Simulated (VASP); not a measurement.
Runs of VASP 6.6.1 on CClH3. The cell holds a molecule in a box, 5 atoms: a = 12.767 Å, b = 13.267 Å, c = 13.767 Å, α = 90.00°, β = 90.00°, γ = 90.00°. 

| level | gap on the mesh (eV) | largest force (eV/Å) |
| --- | --- | --- |
| PBE+D4 | 6.22 | 0.12 |
| PBE | 6.22 | 0.12 |
| PBE+D3(BJ) | 6.22 | 0.12 |
| PBEsol | 6.25 | 0.43 |
| revPBE+D3(BJ) | (a) | 0.07 |

Alike in all rows: task single point; potentials or basis VASP PAW PBE potentials, release 64 (C, Cl, H); no spin polarisation; cell as given; k mesh 1 × 1 × 1; cutoff (eV) 520; smearing gaussian 0.005 eV.

Question: Fill in the values left out.

Answer: (a) 6.18.

Caveats: the PAW data sets were made with another functional, which shifts forces and pressure a little (at least some runs).

Timing: 5 timed runs behind this (inputs of 5 atoms) took 2 to 5.8 min of wall time each (median 4.7 min), on one MPI rank of Intel Xeon (Emerald Rapids) or Intel Xeon 8481C. The hosts were shared with other jobs, which can slow a run.
